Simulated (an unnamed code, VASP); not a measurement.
## Zr: VASP beside the unnamed code

```
Zr
1.0
     3.04857    0.00000    0.00000
    -1.52428    2.64014    0.00000
     0.00000    0.00000    4.81964
Zr
2
Direct
  0.33333 0.66667 0.25000
  0.66667 0.33333 0.75000
```

Alike in both runs: task relaxation of cell and atoms; functional PBEsol; k mesh 6 × 6 × 4; occupations gaussian, width 0.1 eV; no spin polarisation.

|  | VASP | unnamed code |
| --- | --- | --- |
| version | VASP 6.6.1 | unnamed code |
| potentials or method | VASP PAW PBE potentials, release 64 (Zr_sv), cutoff 600 eV | scalar-relativistic, plane waves, PAW |
| valence electrons in the cell | 24 | 24 |

|  | VASP | unnamed code | unnamed code less VASP |
| --- | --- | --- | --- |
| gap on the k mesh at the Fermi level, each at its own relaxed structure (eV) | none | none | - |
| relaxed volume (Å³/atom) | 22.42 | 22.42 | +0.004 |
| relaxed cell length with the largest relative difference (Å) | 5.102 | 5.108 | +0.0060 |

VASP's potentials were made for PBE, not for PBEsol. A gap of «none» marks a metal or a gap that the smearing closes.

The k mesh is coarse, so the values compare programs but aren't converged. Noted on VASP's run: the volume moved by over 15 %.

Time and hardware:

- unnamed code: 4.1 s of wall time on 1 thread of an Arm Neoverse V2, started by `dft run input.yaml --threads 1 --pin off --max-ram 2560MiB --backend cpu --events-out ev --progress --plain --runs-dir out`.

Each run was timed once on a shared host, so it is rough. The unnamed code's time covers its whole relaxation, of 5 steps. The unnamed code was a development build. These times show the scale of the cost.
